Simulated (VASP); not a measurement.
# V3F (P6_3/mmc) in VASP: notebook

Runs on V3F. Level: PBE. Tasks: single point, relaxation of cell and atoms.

Everything below comes from runs of VASP 6.6.1. Logs are shortened: lines on timing, memory, paths and dates and some standing lists are left out, and cuts for length are marked.

## 1. The cell of the first run

The structure is hexagonal, space group P6_3/mmc (No. 194). The conventional cell has a = 5.375 Å, b = 5.375 Å, c = 4.263 Å, α = 90.00°, β = 90.00°, γ = 120.00°. Within 3.3 Å of V (site symmetry mm2) lie 8 V at 2.48 to 2.89 Å and 4 F at 2.69 to 2.71 Å. Within 3.5 Å of F (site symmetry -6m2) lie 12 V at 2.69 to 2.71 Å.

## 2. Single point, PBE

INCAR reads:

```
ALGO     = Normal         # electronic algorithm
EDIFF    = 1E-6           # SCF threshold, eV
ENCUT    = 520            # plane-wave cutoff, eV
GGA      = PE             # functional
ISIF     = 2              # what is computed and relaxed
ISMEAR   = 0              # smearing method
LASPH    = T              # aspherical terms in the spheres
LCHARG   = F              # write CHGCAR
LREAL    = F              # projectors in reciprocal space
LWAVE    = F              # write WAVECAR
NBANDS   = 56             # bands
NELM     = 100            # most SCF steps
PREC     = Accurate       # precision mode
SIGMA    = 0.1            # smearing width, eV
```

KPOINTS reads:

```
k-points
0
Gamma
  6 6 4
```

POSCAR reads:

```
V3F
1.0
    5.3753918400      0.0000000000      0.0000000000
   -2.6876959200      4.6552258887      0.0000000000
    0.0000000000      0.0000000000      4.2627918450
V F
6 2
Direct
    0.8460220848      0.6920441696      0.2500000000
    0.1539779152      0.8460220848      0.7500000000
    0.3079558304      0.1539779152      0.2500000000
    0.1539779152      0.3079558304      0.7500000000
    0.8460220848      0.1539779152      0.2500000000
    0.6920441696      0.8460220848      0.7500000000
    0.3333333333      0.6666666667      0.2500000000
    0.6666666667      0.3333333333      0.7500000000
```

Potentials or basis: VASP PAW PBE potentials, release 64 (V_sv, F).

Started as:

```console
$ cat potpaw_PBE.64/V_sv/POTCAR potpaw_PBE.64/F/POTCAR > POTCAR
$ mpirun -np 1 vasp_std > vasp.out
```

OUTCAR:

```text
EDIFF = 1E-6
   ENCUT = 520
   GGA = PE
   ISIF = 2
   ISMEAR = 0
   LASPH = T
   LREAL = F
   NELM = 100
   PREC = Accurate

 ion  position               nearest neighbor table
   1  0.846  0.692  0.250-   3 2.48   5 2.48   6 2.57   6 2.57   2 2.57   2 2.57   5 2.89   3 2.89

   2  0.154  0.846  0.750-   4 2.48   6 2.48   3 2.57   3 2.57   1 2.57   1 2.57   4 2.89   6 2.89

   3  0.308  0.154  0.250-   1 2.48   5 2.48   2 2.57   2 2.57   4 2.57   4 2.57   1 2.89   5 2.89

   4  0.154  0.308  0.750-   2 2.48   6 2.48   3 2.57   3 2.57   5 2.57   5 2.57   6 2.89   2 2.89

   5  0.846  0.154  0.250-   1 2.48   3 2.48   6 2.57   6 2.57   4 2.57   4 2.57   1 2.89   3 2.89

   6  0.692  0.846  0.750-   4 2.48   2 2.48   5 2.57   5 2.57   1 2.57   1 2.57   4 2.89   2 2.89

   7  0.333  0.667  0.250-
   8  0.667  0.333  0.750-

  LATTYP: Found a hexagonal cell.
 ALAT       =     5.3753918400
 C/A-ratio  =     0.7930197411

  Lattice vectors:

 A1 = (   5.3753918400,   0.0000000000,   0.0000000000)
 A2 = (  -2.6876959200,   4.6552258887,   0.0000000000)
 A3 = (   0.0000000000,   0.0000000000,   4.2627918450)

Analysis of symmetry for initial positions (statically):
=====================================================================
 Subroutine PRICEL returns:
 Original cell was already a primitive cell.

 Routine SETGRP: Setting up the symmetry group for a
 hexagonal supercell.

 Subroutine GETGRP returns: Found 24 space group operations
 (whereof 12 operations were pure point group operations)
 out of a pool of 24 trial point group operations.

The static configuration has the point symmetry D_3d.
 The point group associated with its full space group is D_6h.

Analysis of symmetry for dynamics (positions and initial velocities):
=====================================================================
 Subroutine PRICEL returns:
 Original cell was already a primitive cell.

 Routine SETGRP: Setting up the symmetry group for a
 hexagonal supercell.

 Subroutine GETGRP returns: Found 24 space group operations
 (whereof 12 operations were pure point group operations)
 out of a pool of 24 trial point group operations.

The dynamic configuration has the point symmetry D_3d.
 The point group associated with its full space group is D_6h.

 Subroutine INISYM returns: Found 24 space group operations
 (whereof 12 operations are pure point group operations),
 and found     1 'primitive' translations

----------------------------------------------------------------------------------------

                                     Primitive cell

  volume of cell :     106.6707

  direct lattice vectors                    reciprocal lattice vectors
     5.375391840  0.000000000  0.000000000     0.186032950  0.107406174  0.000000000
    -2.687695920  4.655225889  0.000000000     0.000000000  0.214812347  0.000000000
     0.000000000  0.000000000  4.262791845     0.000000000  0.000000000  0.234588044

  length of vectors
     5.375391840  5.375391840  4.262791845     0.214812347  0.214812347  0.234588044

  position of ions in fractional coordinates (direct lattice)
     0.846022085  0.692044170  0.250000000
     0.153977915  0.846022085  0.750000000
     0.307955830  0.153977915  0.250000000
     0.153977915  0.307955830  0.750000000
     0.846022085  0.153977915  0.250000000
     0.692044170  0.846022085  0.750000000
     0.333333333  0.666666667  0.250000000
     0.666666667  0.333333333  0.750000000

  ion indices of the primitive-cell ions
   primitive index   ion index
                 1           1
                 2           2
                 3           3
                 4           4
                 5           5
                 6           6
                 7           7
                 8           8

----------------------------------------------------------------------------------------

 KPOINTS: k-points

Automatic generation of k-mesh.
 Grid dimensions read from file:
 generate k-points for:    6    6    4

 Generating k-lattice:

  Cartesian coordinates                     Fractional coordinates (reciprocal lattice)
     0.031005492  0.017901029  0.000000000     0.166666667  0.000000000  0.000000000
     0.000000000  0.035802058  0.000000000     0.000000000  0.166666667  0.000000000
     0.000000000  0.000000000  0.058647011     0.000000000  0.000000000  0.250000000

  Length of vectors
     0.035802058  0.035802058  0.058647011

  Shift w.r.t. Gamma in fractional coordinates (k-lattice)
     0.000000000  0.000000000  0.000000000

 Subroutine IBZKPT returns following result:
 ===========================================

 Found     21 irreducible k-points:

 Following reciprocal coordinates:
            Coordinates               Weight
  0.000000  0.000000  0.000000      1.000000
  0.166667 -0.000000  0.000000      6.000000
  0.333333  0.000000  0.000000      6.000000
  0.500000 -0.000000  0.000000      3.000000
  0.166667  0.166667  0.000000      6.000000
  0.333333  0.166667  0.000000     12.000000
[... 13 lines left out ...]
  0.333333  0.166667  0.500000     12.000000
  0.333333  0.333333  0.500000      2.000000
   k-points           NKPTS =     21   k-points in BZ     NKDIM =     21   number of bands    NBANDS=     56
   number of dos      NEDOS =    301   number of ions     NIONS =      8
   total plane-waves  NPLWV =  51200
   dimension x,y,z NGX =    40 NGY =   40 NGZ =   32
   dimension x,y,z NGXF=    80 NGYF=   80 NGZF=   64
   ions per type =               6   2
   NGX,Y,Z   is equivalent  to a cutoff of  12.37, 12.37, 12.48 a.u.
   NGXF,Y,Z  is equivalent  to a cutoff of  24.74, 24.74, 24.96 a.u.
 SYSTEM =  unknown system
   PREC   = accura    normal or accurate (medium, high low for compatibility)
   ISTART =      0    job   : 0-new  1-cont  2-samecut
   ICHARG =      2    charge: 1-file 2-atom 10-const
   ISPIN  =      1    spin polarized calculation?
   LNONCOLLINEAR =      F non collinear calculations
   LSORBIT =      F    spin-orbit coupling
   LASPH  =      T    aspherical Exc in radial PAW
   ENCUT  =  520.0 eV  38.22 Ry    6.18 a.u.   9.99  9.99  7.93*2*pi/ulx,y,z
   NELM   =    100;   NELMIN=  2; NELMDL= -5     # of ELM steps
   EDIFF  = 0.1E-05   stopping-criterion for ELM
   LREAL  =      F    real-space projection
   EDIFFG = 0.1E-04   stopping-criterion for IOM
   NSW    =      0    number of steps for IOM
   IBRION =     -1    ionic relax: 0-MD 1-quasi-New 2-CG
   NFREE  =      0    steps in history (QN), initial steepest desc. (CG)
   ISIF   =      2    stress and relaxation
   ISYM   =      2    0-nonsym 1-usesym 2-fastsym
   POTIM  = 0.5000    time-step for ionic-motion
   TEBEG  =    0.0;   TEEND  =   0.0 temperature during run
   PSTRESS=    0.0 pullay stress
   NELECT =      92.0000    total number of electrons
   NUPDOWN=      -1.0000    fix difference up-down
   EMIN   =  10.00;   EMAX   =-10.00  energy-range for DOS
   EFERMI =   0.00;   METHOD = LEGACY
   ISMEAR =     0;   SIGMA  =   0.10  broadening in eV -4-tet -1-fermi 0-gaus
   EFERMI_NEDOS =   21; number of points for ismear=-14 and -15
   IALGO  =     38    algorithm
   IMIX   =      4    mixing-type and parameters
     AMIX     =   0.40;   BMIX     =  1.00
     AMIX_MAG =   1.60;   BMIX_MAG =  1.00
  volume/ion in A,a.u.               =      13.33        89.98
  Fermi-wavevector in a.u.,A,eV,Ry     =   1.558317  2.944792 33.039727  2.428351
  Thomas-Fermi vector in A             =   2.661839
   LORBIT       =      0    0 simple, 1 ext, 2 COOP (PROOUT), +10 PAW based schemes
   GGA     = PE    functional components
   LHFCALC =     F    Hartree Fock is set to
   AEXX    =    0.0000 exact exchange contribution
   IVDW    =     0    specifies the selected vdW correction
   LEPSILON=     F    determine dielectric tensor
   LRPA    =     F    only Hartree local field effects (RPA)
 non-spin polarized calculation
 Gauss-broadening in eV      SIGMA  =   0.10
  energy-cutoff  :      520.00
  volume of cell :      106.67
 maximum number of plane-waves:      2888
 NGX is ok and might be reduce to    40

 number of electron      91.9999960 magnetization

 Free energy of the ion-electron system (eV)
  ---------------------------------------------------
  ext. energy  EPLUGINS =         0.00000000
  ---------------------------------------------------
  free energy    TOTEN  =       -56.27709850 eV

  energy without entropy =      -56.25488816  energy(sigma->0) =      -56.26599333

 E-fermi :   8.2225     XC(G=0): -11.9951

 val. band max:        8.1497166565   @ k =   0.3333   0.3333   0.5000
 cond. band min:       8.2602013549   @ k =   0.3333   0.1667   0.2500
 fundamental gap:      0.1104846983
 Fermi energy:         8.2224605492

 k-point     1 :       0.0000    0.0000    0.0000
  band No.  band energies     occupation
      1     -55.7450      2.00000
      2     -55.5743      2.00000
      3     -55.5743      2.00000
      4     -55.5518      2.00000
      5     -55.4804      2.00000
      6     -55.4804      2.00000
[... 48 lines left out ...]
     55      10.1634      0.00000
     56      10.1634      0.00000

 k-point     2 :       0.1667   -0.0000    0.0000
  band No.  band energies     occupation
      1     -55.7413      2.00000
      2     -55.5782      2.00000
      3     -55.5744      2.00000
      4     -55.5487      2.00000
      5     -55.4835      2.00000
      6     -55.4803      2.00000
[... 48 lines left out ...]
     55      10.0576      0.00000
     56      10.1971      0.00000

 k-point     3 :       0.3333    0.0000    0.0000
  band No.  band energies     occupation
      1     -55.7333      2.00000
      2     -55.5868      2.00000
      3     -55.5746      2.00000
      4     -55.5410      2.00000
      5     -55.4909      2.00000
      6     -55.4801      2.00000
[... 995 lines left out ...]
 k-point    20 :       0.3333    0.1667    0.5000
  band No.  band energies     occupation
      1     -55.6337      2.00000
      2     -55.6337      2.00000
      3     -55.5431      2.00000
      4     -55.5431      2.00000
      5     -55.5274      2.00000
      6     -55.5274      2.00000
[... 48 lines left out ...]
     55       9.9240      0.00000
     56       9.9240      0.00000

 k-point    21 :       0.3333    0.3333    0.5000
  band No.  band energies     occupation
      1     -55.6314      2.00000
      2     -55.6314      2.00000
      3     -55.5455      2.00000
      4     -55.5455      2.00000
      5     -55.5274      2.00000
      6     -55.5274      2.00000
[... 48 lines left out ...]
     55       9.9246      0.00000
     56       9.9246      0.00000

------------------------ aborting loop because EDIFF is reached ----------------------------------------

  FORCE on cell =-STRESS in cart. coord.  units (eV):
  Direction    XX          YY          ZZ          XY          YZ          ZX
  --------------------------------------------------------------------------------------
  -------------------------------------------------------------------------------------
  Total        0.2771456      0.2771456      0.2123192      0.0000000      0.0000000      0.0000000
  in kB        4.1626851      4.1626851      3.1890018      0.0000000      0.0000000      0.0000000
  external PRESSURE =       3.8381240 kB  Pullay stress =       0.0000000 kB

 VOLUME and BASIS-vectors are now :
 -----------------------------------------------------------------------------
  energy-cutoff  :      520.00
  volume of cell :      106.67
      direct lattice vectors                 reciprocal lattice vectors
     5.375391840  0.000000000  0.000000000     0.186032950  0.107406174  0.000000000
    -2.687695920  4.655225889  0.000000000     0.000000000  0.214812347  0.000000000
     0.000000000  0.000000000  4.262791845     0.000000000  0.000000000  0.234588044

 POSITION                                       TOTAL-FORCE (eV/Angst)
 -----------------------------------------------------------------------------------
      2.68770      3.22162      1.06570        -0.000000     -0.035684     -0.000000
     -1.44616      3.93842      3.19709         0.030903     -0.017842      0.000000
      1.24154      0.71680      1.06570         0.030903      0.017842     -0.000000
      0.00000      1.43360      3.19709        -0.000000      0.035684     -0.000000
      4.13385      0.71680      1.06570        -0.030903      0.017842     -0.000000
      1.44616      3.93842      3.19709        -0.030903     -0.017842      0.000000
     -0.00000      3.10348      1.06570        -0.000000      0.000000     -0.000000
      2.68770      1.55174      3.19709        -0.000000      0.000000     -0.000000
 -----------------------------------------------------------------------------------
    total drift:                                0.000000     -0.000000      0.000000

  FREE ENERGIE OF THE ION-ELECTRON SYSTEM (eV)
  ---------------------------------------------------
  free  energy   TOTEN  =       -56.2770984953 eV

  energy  without entropy=      -56.2548881596  energy(sigma->0) =      -56.26599333
```

Wall time 67 s (1 thread of Intel Xeon 6975P-C (Granite Rapids), shared host); peak memory 0.26 GiB.

What came out:

| Property | Result |
| --- | --- |
| Free energy | -56.2771 eV |
| Pressure | 0.4 GPa |
| Largest force | 0.036 eV/Å |
| Band gap on the k mesh | zero (bands 46 and 47 overlap by 0.30 eV) |

Forces in eV/Å, atoms in the order of the input:
```
V    0.000 -0.036  0.000
V    0.031 -0.018  0.000
V    0.031  0.018  0.000
V    0.000  0.036  0.000
V   -0.031  0.018  0.000
V   -0.031 -0.018  0.000
F    0.000  0.000  0.000
F    0.000  0.000  0.000
```

Caveat: the k points lie up to 0.37 Å⁻¹ apart; the run has no spin polarisation. With open d or f shells a metallic result of PBE can be an artefact of self-interaction; +U or a hybrid may open a gap.

[end of part 1 of 2]

The gap in the log of VASP goes by the Fermi energy; the results here count the filled bands.